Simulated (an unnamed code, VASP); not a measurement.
## Two plane-wave programs on In

```
In
1.0
    -1.60199    1.62820    2.47557
     1.62820   -1.60199    2.47557
     1.52605    1.52605   -2.45834
In
1
Direct
  0.00000 0.00000 0.00000
```

Alike in both runs: task single point; functional LDA; k mesh 17 × 17 × 21; occupations fermi-dirac, width 0.1 eV; no spin polarisation.

```csv
,VASP,unnamed code
version,VASP 6.6.1,unnamed code
potentials or method,"VASP PAW LDA potentials, release 64 (In_d), cutoff 520 eV","plane waves (420 eV) with PAW, scalar-relativistic"
valence electrons in the cell,13,13
```

|  | VASP | unnamed code | unnamed code less VASP |
| --- | --- | --- | --- |
| pressure (GPa) | 0.1 | 0.0 | -0.03 |
| traceless stress, the component that is largest in VASP (GPa) | 0.27 | 0.26 | -0.010 |

LDA's correlation is that of Perdew and Zunger in VASP and of Perdew and Wang (1992) in the unnamed code.

Cost of the runs:

- unnamed code: 13 s of wall time on 2 threads of an Arm Neoverse V1, started by `dft run input.yaml --threads 2 --pin off --max-ram 5120MiB --backend cpu --events-out ev --progress --plain --runs-dir out`.

Each run was timed once on a host shared with other jobs, which can slow it. A time includes anything else that the run computed. The unnamed code was a development build.
